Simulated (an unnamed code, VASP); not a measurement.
## Zr3O: VASP beside the unnamed code

INCAR

```
ALGO = Normal
EDIFF = 1E-6
ENCUT = 520
GGA = PS
ISIF = 2
ISMEAR = 0
LASPH = T
LCHARG = F
LREAL = F
LWAVE = F
NBANDS = 52
NELM = 100
PREC = Accurate
SIGMA = 0.15
```

File KPOINTS:

```
k-points
0
Gamma
  9 9 8
```

File POSCAR:

```
Zr3O
1.0
    5.3613299101      0.0000000000      0.0000000000
   -2.6806649551      4.6430479003      0.0000000000
    0.0000000000      0.0000000000      5.5934754953
Zr O
6 2
Direct
    0.3461873000      0.0000000000      0.0000000000
    0.3461873000      0.3461873000      0.5000000000
    0.0000000000      0.3461873000      0.0000000000
    0.6538127000      0.0000000000      0.5000000000
    0.6538127000      0.6538127000      0.0000000000
    0.0000000000      0.6538127000      0.5000000000
    0.3333333333      0.6666666667      0.2500000000
    0.6666666667      0.3333333333      0.7500000000
```

Input for the unnamed code:

```yaml
crystal:
  lattice:
    - [5.3613299101, 0.0, 0.0]
    - [-2.6806649551, 4.6430479003, 0.0]
    - [0.0, 0.0, 5.5934754953]
  atoms:
    - { symbol: Zr, position: [0.3461873, 0.0, 0.0] }
    - { symbol: Zr, position: [0.3461873, 0.3461873, 0.5] }
    - { symbol: Zr, position: [0.0, 0.3461873, 0.0] }
    - { symbol: Zr, position: [0.6538127, 0.0, 0.5] }
    - { symbol: Zr, position: [0.6538127, 0.6538127, 0.0] }
    - { symbol: Zr, position: [0.0, 0.6538127, 0.5] }
    - { symbol: O, position: [0.3333333333, 0.6666666667, 0.25] }
    - { symbol: O, position: [0.6666666667, 0.3333333333, 0.75] }
basis:
  ecutwfc: 520.0
kpoints:
  mp_grid: { grid: [9, 9, 8] }
hamiltonian:
  xc: pbesol
  pseudopotentials: { kind: paw, paw: { folder: soft_1 } }
scf:
  occupations: { method: gaussian, width: 0.15 }
output:
  forces: true
  stress: true
  eigenvalues: true
```

Alike in both runs: task single point; functional PBEsol; k mesh 9 × 9 × 8; occupations gaussian, width 0.15 eV; no spin polarisation.

|  | VASP | unnamed code |
| --- | --- | --- |
| version | VASP 6.6.1 | unnamed code |
| potentials or method | VASP PAW PBE potentials, release 64 (Zr_sv, O) | scalar-relativistic, plane waves, PAW |
| plane-wave cutoff (eV) | 520 | 520 |
| valence electrons in the cell | 84 | 84 |

VASP gave:

```
gap on the k mesh at the Fermi level (eV)                     : none
pressure (GPa)                                                : 1.6
traceless stress, the component that is largest in VASP (GPa) : -8.63
rms of the force components (eV/Å)                            : 0.261
```

Question: Estimate the unnamed code's values.

Answer: gap on the k mesh at the Fermi level (eV): none; pressure (GPa): 1.4; traceless stress, the component that is largest in VASP (GPa): -8.64; rms of the force components (eV/Å): 0.255.

VASP's potentials were made for PBE, not for PBEsol, and the unnamed code warns of the same on its side. Atom by atom the forces differ by 0.006 eV/Å (rms over components). A gap of «none» marks a metal or a gap that the smearing closes. The functional is the same, so the differences come from potentials, cutoffs and numerics.

How long it took:

|  | VASP | unnamed code |
| --- | --- | --- |
| wall time | not given | 9.5 s |
| run on | 1 core | 4 threads |
| processor | Intel Xeon Platinum 8488C (Sapphire Rapids) | Intel Xeon Platinum 8375C (Ice Lake) |
| launch command | `mpirun -np 1 vasp_std > vasp.out` | `dft run input.yaml --threads 4 --pin off --max-ram 8192MiB --backend cpu --events-out ev --progress --plain --runs-dir out` |

Each time is that of a single run on a host shared with other jobs, which can slow it. A run may also have computed things that aren't shown. The unnamed code was a development build.
